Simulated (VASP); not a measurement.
# B2C (Cmmm) in VASP: a series of runs, part 2 of 2

VASP 6.6.1.

### 3 Single point, PBE, collinear spin

This run uses another cell than the first one, of 11.24 Å³/atom.

Contents of INCAR:

```
SYSTEM = B2C
PREC = Accurate ; ENCUT = 520
EDIFF = 1E-6 ; ISMEAR = 0
SIGMA = 0.1 ; LREAL = .FALSE.
LASPH = .TRUE. ; NELM = 150
ALGO = Normal ; ISIF = 2
LWAVE = .FALSE. ; LCHARG = .FALSE.
ISPIN = 2 ; MAGMOM = 0 0 1
LORBIT = 11 ; GGA = PE
NBANDS = 16
```

Contents of KPOINTS:

```
Automatic mesh
0
G
  8 8 6
  0 0 0
```

Contents of POSCAR:

```
B2C
1.0
    1.2914542175     -3.8257342914      0.0000000000
    1.2914542175      3.8257342914      0.0000000000
    0.0000000000      0.0000000000      3.4118840880
B C
2 1
Direct
    0.5000000000      0.5000000000      0.2466756766
    0.5000000000      0.5000000000      0.7533243234
    0.0000000000      0.0000000000      0.5000000000
```

Potentials or basis: VASP PAW PBE potentials, release 64 (B, C).

Launch:

```sh
$ cat potpaw_PBE.64/B/POTCAR potpaw_PBE.64/C/POTCAR > POTCAR
$ mpirun -np 1 vasp_std > vasp.out
```

Run time: 79 s. Hardware: 1 thread of Intel Xeon 8481C, shared host; peak memory 0.22 GiB.

Results (log left out):

```
Free energy                                           : -21.2002 eV
Pressure                                              : 0.2 GPa
Largest force                                         : 0.009 eV/Å
Band gap on the k mesh                                : zero (filled and empty bands overlap)
Net moment                                            : 0.00 μB per cell
Valence electrons inside the program's atomic spheres : B 2.01; C 2.62
```

Forces in eV/Å, atoms in the order of the input:
```
B    0.000  0.000 -0.009
B    0.000  0.000  0.009
C    0.000  0.000  0.000
```

Stress tensor (GPa, compression positive):
```
0.32 0.00 0.00
0.00 0.29 0.00
0.00 0.00 0.04
```

Levels at points of the mesh, in eV from the Fermi level:
Spin up:
| k point | band 2 | band 3 | band 4 | band 5 | band 6 | band 7 | band 8 | band 9 |
| --- | --- | --- | --- | --- | --- | --- | --- | --- |
| (0.00, 0.00, 0.00) | -6.02 | -5.24 | -4.74 | -4.72 | 3.91 | 6.47 | 6.72 | 7.41 |
| (0.50, 0.00, 0.00) | -12.35 | -4.32 | -4.28 | -1.13 | -0.75 | 5.17 | 6.00 | 7.97 |
| (0.50, 0.50, 0.00) | -6.57 | -5.81 | -4.76 | -4.61 | 5.33 | 5.38 | 7.06 | 8.58 |
| (0.00, 0.00, 0.50) | -10.07 | -4.18 | -4.02 | 0.82 | 1.48 | 4.88 | 5.47 | 6.88 |
| (0.50, 0.00, 0.50) | -11.89 | -6.90 | -5.49 | -0.27 | 1.38 | 2.34 | 9.01 | 10.62 |
| (0.50, 0.50, 0.50) | -9.84 | -5.10 | -4.20 | -1.08 | 1.53 | 4.83 | 6.39 | 9.85 |
Spin down:
| k point | band 2 | band 3 | band 4 | band 5 | band 6 | band 7 | band 8 | band 9 |
| --- | --- | --- | --- | --- | --- | --- | --- | --- |
| (0.00, 0.00, 0.00) | -6.02 | -5.24 | -4.74 | -4.72 | 3.91 | 6.47 | 6.72 | 7.41 |
| (0.50, 0.00, 0.00) | -12.35 | -4.32 | -4.28 | -1.13 | -0.75 | 5.17 | 6.00 | 7.97 |
| (0.50, 0.50, 0.00) | -6.57 | -5.81 | -4.76 | -4.61 | 5.33 | 5.38 | 7.06 | 8.58 |
| (0.00, 0.00, 0.50) | -10.07 | -4.18 | -4.02 | 0.82 | 1.48 | 4.88 | 5.47 | 6.88 |
| (0.50, 0.00, 0.50) | -11.89 | -6.90 | -5.49 | -0.27 | 1.38 | 2.34 | 9.01 | 10.62 |
| (0.50, 0.50, 0.50) | -9.84 | -5.10 | -4.20 | -1.08 | 1.53 | 4.83 | 6.39 | 9.85 |

### 4 Relaxation of cell and atoms, PBE

This run uses another cell than the first one, of 10.39 Å³/atom.

Contents of INCAR:

```
PREC = Accurate
ENCUT = 600
EDIFF = 1E-7
ISMEAR = 0
SIGMA = 0.2
LREAL = False
LASPH = True
NELM = 80
ALGO = Normal
ISIF = 3
LWAVE = False
LCHARG = False
GGA = PE
IBRION = 2
NSW = 36
EDIFFG = -0.08
```

Contents of KPOINTS:

```
regular mesh
0
Gamma
  7 7 6
```

Contents of POSCAR:

```
B2C
1.0
    1.7394835600     -2.6236040800      0.0000000000
    1.7394835600      2.6236040800      0.0000000000
    0.0000000000      0.0000000000      3.4140481400
B C
2 1
Direct
    0.5000000000      0.5000000000      0.2609531300
    0.5000000000      0.5000000000      0.7390468700
    0.0000000000      0.0000000000      0.5000000000
```

Launch:

```sh
$ cat potpaw_PBE.64/B/POTCAR potpaw_PBE.64/C/POTCAR > POTCAR
$ mpirun -np 1 vasp_std > vasp.out
```

Run time: 2 min. Hardware: 1 thread of Intel Xeon 8481C, shared host; peak memory 0.17 GiB.

The run converged. Its results:

```yaml
Free_energy: -21.1880 eV
Relaxed_volume: 10.78 Å³/atom
Relaxed_cell: a = 3.870 Å, b = 3.870 Å, c = 3.462 Å, α = 90.00°, β = 90.00°, γ = 141.41°
Space_group_after_relaxing_to_0.1_Å: Cmmm (No. 65)
Pressure_after_relaxing: -0.2 GPa
Largest_force_after_relaxing: 0.065 eV/Å
Band_gap_on_the_k_mesh: zero (bands 5 and 6 overlap by 1.07 eV)
```

Forces on the atoms (eV/Å):
```
B    0.000  0.000 -0.065
B    0.000  0.000  0.065
C    0.000  0.000  0.000
```

Stress tensor (GPa, compression positive):
```
 0.51  0.00  0.00
 0.00 -0.16  0.00
 0.00  0.00 -0.89
```

Final structure:
```
CELL_PARAMETERS angstrom
1.27872 -3.65242 0.00000
1.27872 3.65242 0.00000
0.00000 0.00000 3.46186
ATOMIC_POSITIONS crystal
B 0.50000 0.50000 0.24426
B 0.50000 0.50000 0.75574
C 0.00000 0.00000 0.50000
```

Levels at points of the mesh, in eV from the Fermi level:
```
           k point  band 3  band 4  band 5  band 6  band 7  band 8
(0.00, 0.00, 0.00)   -4.98   -4.96   -4.29    4.19    6.42    6.82
(0.00, 0.00, 0.50)   -3.82   -3.77    1.03    1.23    5.14    5.55
```

Caveat: a cell axis changed by over 15 % at a fixed basis, so the end point is rough; the relaxation stopped at a loose force limit of 0.08 eV/Å, so its end isn't a converged minimum.

### 5 Single point, PBE, collinear spin

This run uses another cell than the first one, of 10.80 Å³/atom.

Contents of INCAR:

```
SYSTEM = B2C
PREC     = Accurate       ! precision mode
ENCUT    = 520            ! plane-wave cutoff, eV
EDIFF    = 1E-6           ! SCF threshold, eV
ISMEAR   = 0              ! smearing method
SIGMA    = 0.1            ! smearing width, eV
LREAL    = .False.        ! projectors in reciprocal space
LASPH    = .True.         ! aspherical terms in the spheres
NELM     = 150            ! most SCF steps
ALGO     = Normal         ! electronic algorithm
ISIF     = 2              ! what is computed and relaxed
LWAVE    = .False.        ! write WAVECAR
LCHARG   = .False.        ! write CHGCAR
ISPIN    = 2              ! spin polarisation
MAGMOM   = 0 0 1          ! initial moments
LORBIT   = 11             ! projections on sites
GGA      = PE             ! functional
NBANDS   = 16             ! bands
```

Contents of KPOINTS:

```
regular mesh
0
Gamma
  8 8 6
  0 0 0
```

Contents of POSCAR:

```
B2C
1.0
    1.2796372388     -3.6628020290      0.0000000000
    1.2796372388      3.6628020290      0.0000000000
    0.0000000000      0.0000000000      3.4552692913
B C
2 1
Direct
    0.5000000000      0.5000000000      0.2440780431
    0.5000000000      0.5000000000      0.7559219569
    0.0000000000      0.0000000000      0.5000000000
```

Launch:

```sh
$ cat potpaw_PBE.64/B/POTCAR potpaw_PBE.64/C/POTCAR > POTCAR
$ mpirun -np 1 vasp_std > vasp.out
```

It took 74 s on 1 thread of Intel Xeon 8481C, shared host; peak memory 0.21 GiB.

Results (log left out):

- Free energy: -21.1861 eV
- Pressure: 0.1 GPa
- Largest force: 0.274 eV/Å
- Band gap on the k mesh: zero (filled and empty bands overlap)
- Net moment: 0.00 μB per cell
- Valence electrons inside the program's atomic spheres: B 2.00; C 2.63

Forces on the atoms (eV/Å):
```
B    0.000  0.000  0.274
B    0.000  0.000 -0.274
C    0.000  0.000  0.000
```

Stress tensor (GPa, compression positive):
```
 3.01  0.00  0.00
 0.00  0.01  0.00
 0.00  0.00 -2.86
```

Levels at points of the mesh, in eV from the Fermi level:
Spin up:
```csv
k point,band 2,band 3,band 4,band 5,band 6,band 7,band 8,band 9
"(0.00, 0.00, 0.00)",-5.99,-4.86,-4.86,-4.22,4.29,6.52,6.89,8.08
"(0.50, 0.00, 0.00)",-12.04,-4.32,-4.11,-0.85,-0.55,5.03,5.86,7.92
"(0.50, 0.50, 0.00)",-6.56,-5.71,-4.69,-4.26,5.10,5.33,7.67,8.73
"(0.00, 0.00, 0.50)",-10.03,-3.71,-3.69,1.08,1.31,5.17,5.68,7.46
"(0.50, 0.00, 0.50)",-11.65,-6.81,-5.28,-0.11,1.65,2.44,8.93,10.55
"(0.50, 0.50, 0.50)",-9.70,-5.11,-3.72,-1.23,1.38,5.08,6.94,10.26
```
Spin down:
| k point | band 2 | band 3 | band 4 | band 5 | band 6 | band 7 | band 8 | band 9 |
| --- | --- | --- | --- | --- | --- | --- | --- | --- |
| (0.00, 0.00, 0.00) | -5.99 | -4.86 | -4.86 | -4.22 | 4.29 | 6.52 | 6.89 | 8.08 |
| (0.50, 0.00, 0.00) | -12.04 | -4.32 | -4.11 | -0.85 | -0.55 | 5.03 | 5.86 | 7.92 |
| (0.50, 0.50, 0.00) | -6.56 | -5.71 | -4.69 | -4.26 | 5.10 | 5.33 | 7.67 | 8.73 |
| (0.00, 0.00, 0.50) | -10.03 | -3.71 | -3.69 | 1.08 | 1.31 | 5.17 | 5.68 | 7.46 |
| (0.50, 0.00, 0.50) | -11.65 | -6.81 | -5.28 | -0.11 | 1.65 | 2.44 | 8.93 | 10.55 |
| (0.50, 0.50, 0.50) | -9.70 | -5.11 | -3.72 | -1.23 | 1.38 | 5.08 | 6.94 | 10.26 |

Caveat: the stress differs along the axes, from -3 to 3 GPa.

### 6 Overview

| task | spin | cell | k mesh | cutoff (eV) | smearing | gap on the mesh (eV) | pressure (GPa) | moment (μB) | largest force (eV/Å) |
| --- | --- | --- | --- | --- | --- | --- | --- | --- | --- |
| single point | off | a = 4.117, b = 4.117, c = 3.434 Å, angles 90.0, 90.0, 143.6°, 3 atoms, atomic positions A | 14 × 14 × 10 | 520 | gaussian 0.1 eV | none | 0.1 | - | 0.02 |
| single point | collinear | a = 4.038, b = 4.038, c = 3.412 Å, angles 90.0, 90.0, 142.7°, 3 atoms, atomic positions B | 8 × 8 × 6 | 520 | gaussian 0.1 eV | none | 0.2 | 0.00 | 0.01 |
| relaxation of cell and atoms | off | relaxed from a = 3.148, b = 3.148, c = 3.414 Å, angles 90.0, 90.0, 112.9°, 3 atoms, atomic positions C | 7 × 7 × 6 | 600 | gaussian 0.2 eV | none | -0.2 | - | 0.06 |
| single point | collinear | a = 3.880, b = 3.880, c = 3.455 Å, angles 90.0, 90.0, 141.5°, 3 atoms, atomic positions D | 8 × 8 × 6 | 520 | gaussian 0.1 eV | none | 0.1 | 0.00 | 0.27 |

Alike in all rows: level PBE; potentials or basis VASP PAW PBE potentials, release 64 (B, C).

Caveats: a cell axis changed by over 15 % at a fixed basis, so the end point is rough (at least some runs); the relaxation stopped at a loose force limit of 0.08 eV/Å, so its end isn't a converged minimum (at least some runs); the stress differs along the axes, from -3 to 3 GPa (at least some runs).

Total energies depend on the potentials used, so only differences within one code and one set of settings carry meaning.
